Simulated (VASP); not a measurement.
Input of a VASP 6.6.1 run:

File INCAR:

```
SYSTEM = Ag
PREC = Accurate ; ENCUT = 500
EDIFF = 1E-6 ; ISMEAR = 0
SIGMA = 0.1 ; LREAL = .False.
LASPH = .True. ; NELM = 120
ALGO = Normal ; ISIF = 2
LWAVE = .False. ; LCHARG = .False.
NBANDS = 12 ; GGA_COMPAT = .False.
```

The input KPOINTS:

```
regular mesh
0
Gamma
  16 16 16
  0 0 0
```

POSCAR

```
Ag
1.0
    0.0000000000      2.0007705318      2.0007705318
    2.0007705318      0.0000000000      2.0007705318
    2.0007705318      2.0007705318      0.0000000000
Ag
1
Direct
    0.0000000000      0.0000000000      0.0000000000
```

Potentials or basis: VASP PAW LDA potentials, release 64 (Ag).

The run is started by

```sh
$ cat potpaw_LDA.64/Ag/POTCAR > POTCAR
$ mpirun -np 1 vasp_std > vasp.out
```

Problem. Estimate the pressure.

Solution. 0.2 GPa.

Problem. Predict the band gap on the k mesh.

Solution. Zero (an odd number of electrons rules out a gap without spin polarisation).

The LDA single point behind this took 18 s (wall time) on one MPI rank of Intel Xeon 8481C. The host was shared with other jobs, which can slow a run.
